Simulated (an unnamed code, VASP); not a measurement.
# One calculation of ZrB, two programs

```xyz
2
Lattice="0.0000 2.4567 2.4567 2.4567 0.0000 2.4567 2.4567 2.4567 0.0000" Properties=species:S:1:pos:R:3 pbc="T T T"
Zr    0.0000    0.0000    0.0000
B     2.4567    2.4567    2.4567
```

Alike in both runs: functional r2SCAN; k mesh 6 × 6 × 6; occupations gaussian, width 0.1 eV; no spin polarisation.

The unnamed code relaxed the structure, and its values are those at the end. VASP's run is a single point on that final structure, the one shown.

```csv
,VASP,unnamed code
version,VASP 6.6.1,unnamed code
potentials or method,"VASP PAW PBE potentials, release 64 (Zr_sv, B)","scalar-relativistic, plane waves, PAW"
plane-wave cutoff (eV),520,500
valence electrons in the cell,15,15
```

|  | VASP | unnamed code | unnamed code less VASP |
| --- | --- | --- | --- |
| gap on the k mesh at the Fermi level (eV) | none | none | - |
| pressure (GPa) | 0.1 | 0.1 | -0.05 |

VASP's potentials were made for PBE, not for r2SCAN. A gap of «none» marks a metal or a gap that the smearing closes.

The k mesh is coarse, so the values compare programs but aren't converged.

Cost of the runs:

|  | unnamed code | VASP |
| --- | --- | --- |
| wall time | 15 s | not given |
| run on | 1 thread | 1 core |
| processor | not recorded | Intel Xeon 6975P-C (Granite Rapids) |
| launch command | `dft run input.yaml --threads 1 --pin off --max-ram 2560MiB --backend cpu --events-out ev --progress --plain --runs-dir out` | `mpirun -np 1 vasp_std > vasp.out` |

Each run was timed once on a shared host, so it is rough. The unnamed code's time covers its whole relaxation, of 5 steps. The unnamed code was a development build.
